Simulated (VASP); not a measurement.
# Mo (P6_3/mmc) in VASP: single point with PBE

Aim: the single point of Mo with PBE.

Program: VASP 6.6.1. These are calculated values, not measurements. Logs are shortened: lines on timing, memory, paths and dates and some standing lists are left out, and cuts for length are marked.

### Step 1. The cell of the first run

Symmetry: P6_3/mmc, No. 194, hexagonal system. The conventional cell has a = 2.750 Å, b = 2.750 Å, c = 4.923 Å, α = 90.00°, β = 90.00°, γ = 120.00°. Mo (site symmetry -6m2) has 12 Mo at 2.75 to 2.93 Å within 3.6 Å.

This isn't the form of Mo at room conditions, which is bcc.

### Step 2. Single point, PBE

File INCAR:

```
SYSTEM = Mo
ALGO = Normal
EDIFF = 1E-6
ENCUT = 500
GGA = PE
GGA_COMPAT = .FALSE.
ISIF = 2
ISMEAR = 0
LASPH = .TRUE.
LCHARG = .FALSE.
LREAL = .FALSE.
LWAVE = .FALSE.
NBANDS = 21
NELM = 120
PREC = Accurate
SIGMA = 0.05
```

File KPOINTS:

```
k-points
0
G
  8 8 4
  0 0 0
```

File POSCAR:

```
Mo
1.0
    2.7496756349      0.0000000000      0.0000000000
   -1.3748378175      2.3812889520      0.0000000000
    0.0000000000      0.0000000000      4.9234509241
Mo
2
Direct
    0.3333333333      0.6666666667      0.7500000000
    0.6666666667      0.3333333333      0.2500000000
```

Potentials or basis: VASP PAW PBE potentials, release 64 (Mo_sv).

On the command line:

```console
> cat potpaw_PBE.64/Mo_sv/POTCAR > POTCAR
> mpirun -np 1 vasp_std > vasp.out
```

OUTCAR:

```text
SYSTEM = Mo
   EDIFF = 1E-6
   ENCUT = 500
   GGA = PE
   ISIF = 2
   ISMEAR = 0
   LASPH = .TRUE.
   LREAL = .FALSE.
   NELM = 120
   PREC = Accurate

 ion  position               nearest neighbor table
   1  0.333  0.667  0.750-   2 2.93   2 2.93   2 2.93   2 2.93   2 2.93   2 2.93
   2  0.667  0.333  0.250-   1 2.93   1 2.93   1 2.93   1 2.93   1 2.93   1 2.93

  LATTYP: Found a hexagonal cell.
 ALAT       =     2.7496756349
 C/A-ratio  =     1.7905569885

  Lattice vectors:

 A1 = (   2.7496756349,   0.0000000000,   0.0000000000)
 A2 = (  -1.3748378175,   2.3812889520,   0.0000000000)
 A3 = (   0.0000000000,   0.0000000000,   4.9234509241)

Analysis of symmetry for initial positions (statically):
=====================================================================
 Subroutine PRICEL returns:
 Original cell was already a primitive cell.

 Routine SETGRP: Setting up the symmetry group for a
 hexagonal supercell.

 Subroutine GETGRP returns: Found 24 space group operations
 (whereof 12 operations were pure point group operations)
 out of a pool of 24 trial point group operations.

The static configuration has the point symmetry D_3d.
 The point group associated with its full space group is D_6h.

Analysis of symmetry for dynamics (positions and initial velocities):
=====================================================================
 Subroutine PRICEL returns:
 Original cell was already a primitive cell.

 Routine SETGRP: Setting up the symmetry group for a
 hexagonal supercell.

 Subroutine GETGRP returns: Found 24 space group operations
 (whereof 12 operations were pure point group operations)
 out of a pool of 24 trial point group operations.

The dynamic configuration has the point symmetry D_3d.
 The point group associated with its full space group is D_6h.

 Subroutine INISYM returns: Found 24 space group operations
 (whereof 12 operations are pure point group operations),
 and found     1 'primitive' translations

----------------------------------------------------------------------------------------

                                     Primitive cell

  volume of cell :      32.2376

  direct lattice vectors                    reciprocal lattice vectors
     2.749675635  0.000000000  0.000000000     0.363679260  0.209970319  0.000000000
    -1.374837818  2.381288952  0.000000000     0.000000000  0.419940637  0.000000000
     0.000000000  0.000000000  4.923450924     0.000000000  0.000000000  0.203109570

  length of vectors
     2.749675635  2.749675635  4.923450924     0.419940637  0.419940637  0.203109570

  position of ions in fractional coordinates (direct lattice)
     0.333333333  0.666666667  0.750000000
     0.666666667  0.333333333  0.250000000

  ion indices of the primitive-cell ions
   primitive index   ion index
                 1           1
                 2           2

----------------------------------------------------------------------------------------

 KPOINTS: k-points

Automatic generation of k-mesh.
 Grid dimensions read from file:
 generate k-points for:    8    8    4

 Generating k-lattice:

  Cartesian coordinates                     Fractional coordinates (reciprocal lattice)
     0.045459907  0.026246290  0.000000000     0.125000000  0.000000000  0.000000000
     0.000000000  0.052492580  0.000000000     0.000000000  0.125000000  0.000000000
     0.000000000  0.000000000  0.050777392     0.000000000  0.000000000  0.250000000

  Length of vectors
     0.052492580  0.052492580  0.050777392

  Shift w.r.t. Gamma in fractional coordinates (k-lattice)
     0.000000000  0.000000000  0.000000000

 Subroutine IBZKPT returns following result:
 ===========================================

 Found     30 irreducible k-points:

 Following reciprocal coordinates:
            Coordinates               Weight
  0.000000  0.000000  0.000000      1.000000
  0.125000  0.000000  0.000000      6.000000
  0.250000  0.000000  0.000000      6.000000
  0.375000  0.000000  0.000000      6.000000
  0.500000  0.000000  0.000000      3.000000
  0.125000  0.125000  0.000000      6.000000
[... 16 lines left out ...]
  0.250000  0.000000  0.500000      6.000000
  0.375000  0.000000  0.500000      6.000000
 [... further k-points ...]
   k-points           NKPTS =     30   k-points in BZ     NKDIM =     30   number of bands    NBANDS=     21
   number of dos      NEDOS =    301   number of ions     NIONS =      2
   total plane-waves  NPLWV =  14400
   dimension x,y,z NGX =    20 NGY =   20 NGZ =   36
   dimension x,y,z NGXF=    40 NGYF=   40 NGZF=   72
   ions per type =               2
   NGX,Y,Z   is equivalent  to a cutoff of  12.09, 12.09, 12.16 a.u.
   NGXF,Y,Z  is equivalent  to a cutoff of  24.18, 24.18, 24.31 a.u.
 SYSTEM =  Mo
   PREC   = accura    normal or accurate (medium, high low for compatibility)
   ISTART =      0    job   : 0-new  1-cont  2-samecut
   ICHARG =      2    charge: 1-file 2-atom 10-const
   ISPIN  =      1    spin polarized calculation?
   LNONCOLLINEAR =      F non collinear calculations
   LSORBIT =      F    spin-orbit coupling
   LASPH  =      T    aspherical Exc in radial PAW
   ENCUT  =  500.0 eV  36.75 Ry    6.06 a.u.   5.01  5.01  8.98*2*pi/ulx,y,z
   NELM   =    120;   NELMIN=  2; NELMDL= -5     # of ELM steps
   EDIFF  = 0.1E-05   stopping-criterion for ELM
   LREAL  =      F    real-space projection
[... 7 lines left out ...]
   TEBEG  =    0.0;   TEEND  =   0.0 temperature during run
   PSTRESS=    0.0 pullay stress
   NELECT =      28.0000    total number of electrons
   NUPDOWN=      -1.0000    fix difference up-down
   EMIN   =  10.00;   EMAX   =-10.00  energy-range for DOS
   EFERMI =   0.00;   METHOD = LEGACY
   ISMEAR =     0;   SIGMA  =   0.05  broadening in eV -4-tet -1-fermi 0-gaus
   EFERMI_NEDOS =   21; number of points for ismear=-14 and -15
   IALGO  =     38    algorithm
   IMIX   =      4    mixing-type and parameters
     AMIX     =   0.40;   BMIX     =  1.00
     AMIX_MAG =   1.60;   BMIX_MAG =  1.00
  volume/ion in A,a.u.               =      16.12       108.78
  Fermi-wavevector in a.u.,A,eV,Ry     =   1.561972  2.951698 33.194883  2.439755
  Thomas-Fermi vector in A             =   2.664959
   LORBIT       =      0    0 simple, 1 ext, 2 COOP (PROOUT), +10 PAW based schemes
   GGA     = PE    functional components
   LHFCALC =     F    Hartree Fock is set to
   AEXX    =    0.0000 exact exchange contribution
   IVDW    =     0    specifies the selected vdW correction
   LEPSILON=     F    determine dielectric tensor
   LRPA    =     F    only Hartree local field effects (RPA)
 non-spin polarized calculation
 Gauss-broadening in eV      SIGMA  =   0.05
  energy-cutoff  :      500.00
  volume of cell :       32.24
 maximum number of plane-waves:       832
 NGX is ok and might be reduce to    20

 number of electron      27.9999992 magnetization

 Free energy of the ion-electron system (eV)
  ---------------------------------------------------
  ext. energy  EPLUGINS =         0.00000000
  ---------------------------------------------------
  free energy    TOTEN  =       -21.02739968 eV

  energy without entropy =      -21.02341118  energy(sigma->0) =      -21.02540543

 E-fermi :  11.7726     XC(G=0): -13.1922

 val. band max:       11.7461602352   @ k =   0.1250   0.0000   0.0000
 cond. band min:      11.7801996046   @ k =   0.3750   0.1250   0.5000
 fundamental gap:      0.0340393695
 Fermi energy:        11.7726118441

 k-point     1 :       0.0000    0.0000    0.0000
  band No.  band energies     occupation
      1     -49.0383      2.00000
      2     -48.8887      2.00000
      3     -23.6111      2.00000
      4     -22.5927      2.00000
      5     -22.3612      2.00000
      6     -22.3612      2.00000
[... 13 lines left out ...]
     20      15.1675      0.00000
     21      21.3113      0.00000

 k-point     2 :       0.1250    0.0000    0.0000
  band No.  band energies     occupation
      1     -49.0036      2.00000
      2     -48.8639      2.00000
      3     -23.5492      2.00000
      4     -22.5991      2.00000
      5     -22.5572      2.00000
      6     -22.4591      2.00000
[... 13 lines left out ...]
     20      16.8060      0.00000
     21      21.2037      0.00000

 k-point     3 :       0.2500    0.0000    0.0000
  band No.  band energies     occupation
      1     -48.9171      2.00000
      2     -48.8052      2.00000
      3     -23.3856      2.00000
      4     -23.0217      2.00000
      5     -22.9126      2.00000
      6     -22.6275      2.00000
[... 13 lines left out ...]
     20      19.3037      0.00000
     21      20.8698      0.00000

 k-point     4 :       0.3750    0.0000    0.0000
  band No.  band energies     occupation
      1     -48.8241      2.00000
      2     -48.7509      2.00000
      3     -23.4724      2.00000
      4     -23.3412      2.00000
      5     -23.1844      2.00000
      6     -22.6917      2.00000
[... 13 lines left out ...]
     20      20.6432      0.00000
     21      21.4649      0.00000

 k-point     5 :       0.5000    0.0000    0.0000
  band No.  band energies     occupation
      1     -48.7808      2.00000
      2     -48.7325      2.00000
      3     -23.6547      2.00000
      4     -23.5129      2.00000
      5     -23.0707      2.00000
      6     -22.7482      2.00000
[... 13 lines left out ...]
     20      19.0256      0.00000
     21      22.4122      0.00000
[... 382 lines left out ...]
     20      14.5240      0.00000
     21      24.6852      0.00000

 k-point    22 :       0.1250    0.0000    0.5000
  band No.  band energies     occupation
      1     -48.9342      2.00000
      2     -48.9342      2.00000
      3     -23.1031      2.00000
      4     -23.1031      2.00000
      5     -22.4899      2.00000
      6     -22.4899      2.00000
[... 13 lines left out ...]
     20      14.5648      0.00000
     21      25.3661      0.00000

 k-point    23 :       0.2500    0.0000    0.5000
  band No.  band energies     occupation
      1     -48.8614      2.00000
      2     -48.8614      2.00000
      3     -23.1732      2.00000
      4     -23.1732      2.00000
      5     -22.8036      2.00000
      6     -22.8036      2.00000
[... 13 lines left out ...]
     20      14.7959      0.00000
     21      25.5531      0.00000

 k-point    24 :       0.3750    0.0000    0.5000
  band No.  band energies     occupation
      1     -48.7876      2.00000
      2     -48.7876      2.00000
      3     -23.4996      2.00000
      4     -23.4996      2.00000
      5     -22.8415      2.00000
      6     -22.8415      2.00000
[... 13 lines left out ...]
     20      15.5402      0.00000
     21      24.2833      0.00000

 [... further k-points ...]

------------------------ aborting loop because EDIFF is reached ----------------------------------------

  FORCE on cell =-STRESS in cart. coord.  units (eV):
  Direction    XX          YY          ZZ          XY          YZ          ZX
  --------------------------------------------------------------------------------------
  -------------------------------------------------------------------------------------
  Total        0.0918108      0.0918108      0.0688684     -0.0000000      0.0000000      0.0000000
  in kB        4.5629040      4.5629040      3.4226908     -0.0000000      0.0000000      0.0000000
  external PRESSURE =       4.1828330 kB  Pullay stress =       0.0000000 kB

 VOLUME and BASIS-vectors are now :
 -----------------------------------------------------------------------------
  energy-cutoff  :      500.00
  volume of cell :       32.24
      direct lattice vectors                 reciprocal lattice vectors
     2.749675635  0.000000000  0.000000000     0.363679260  0.209970319  0.000000000
    -1.374837818  2.381288952  0.000000000     0.000000000  0.419940637  0.000000000
     0.000000000  0.000000000  4.923450924     0.000000000  0.000000000  0.203109570

 POSITION                                       TOTAL-FORCE (eV/Angst)
 -----------------------------------------------------------------------------------
     -0.00000      1.58753      3.69259         0.000000      0.000000      0.000000
      1.37484      0.79376      1.23086        -0.000000      0.000000      0.000000
 -----------------------------------------------------------------------------------
    total drift:                               -0.000000      0.000000     -0.000000

  FREE ENERGIE OF THE ION-ELECTRON SYSTEM (eV)
  ---------------------------------------------------
  free  energy   TOTEN  =       -21.0273996808 eV

  energy  without entropy=      -21.0234111810  energy(sigma->0) =      -21.02540543
```

Run time: 10 s. Hardware: 1 thread of Intel Xeon Platinum 8375C at 2.90GHz (Ice Lake), shared host; peak memory 0.14 GiB.

What came out:

- Free energy: -21.0274 eV
- Pressure: 0.4 GPa
- Band gap on the k mesh: zero (bands 14 and 15 overlap by 1.83 eV)

Stress tensor (GPa, compression positive):
```
0.46 0.00 0.00
0.00 0.46 0.00
0.00 0.00 0.34
```

The gap in the log of VASP goes by the Fermi energy; the results here count the filled bands.